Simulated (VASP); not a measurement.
Write the native input for VASP 6.6.1 that does the following.

* Task: single point
* Functional: PBEsol
* Potentials or basis: VASP PAW PBE potentials, release 64 (Ac, Sb)
* Cutoff: 500 eV
* k mesh: 8 × 8 × 8
* Occupations: gaussian, width 0.05 eV
* Spin: no spin polarisation
* Dipole correction: no
* Further INCAR settings: ALGO = Normal; EDIFF = 1e-06; NBANDS = 15

The structure of AcSb lies in POSCAR:

```
AcSb
1.0
    4.0584851722      0.0000000000      0.0000000000
    0.0000000000      4.0584851722      0.0000000000
    0.0000000000      0.0000000000      4.0584851722
Ac Sb
1 1
Direct
    0.0000000000      0.0000000000      0.0000000000
    0.5000000000      0.5000000000      0.5000000000
```

One way to write it, as run:

INCAR

```
SYSTEM = AcSb
ALGO = Normal
EDIFF = 1E-6
ENCUT = 500
GGA = PS
GGA_COMPAT = .False.
ISIF = 2
ISMEAR = 0
LASPH = .True.
LCHARG = .True.
LELF = .True.
LMAXMIX = 6
LREAL = .False.
LVHAR = .True.
LWAVE = .False.
NBANDS = 15
NELM = 200
PREC = Accurate
SIGMA = 0.05
```

KPOINTS

```
k-points
0
Gamma
  8 8 8
  0 0 0
```

Potentials or basis: VASP PAW PBE potentials, release 64 (Ac, Sb).

Run with:

```bash
$ cat potpaw_PBE.64/Ac/POTCAR potpaw_PBE.64/Sb/POTCAR > POTCAR
$ mpirun -np 1 vasp_std > vasp.out
```

It gave:

The pressure is -1.0 GPa and the band gap on the k mesh is zero (bands 8 and 9 overlap by 0.55 eV).

Caveat: the PAW data sets were made with another functional, which shifts forces and pressure a little; spin-orbit coupling is left out, which moves the levels of the heavy elements.

Wall time 15 s on 1 thread of Intel(R) Xeon(R) Platinum 8559C (Emerald Rapids), with other jobs on the host, peak memory 0.2 GiB.
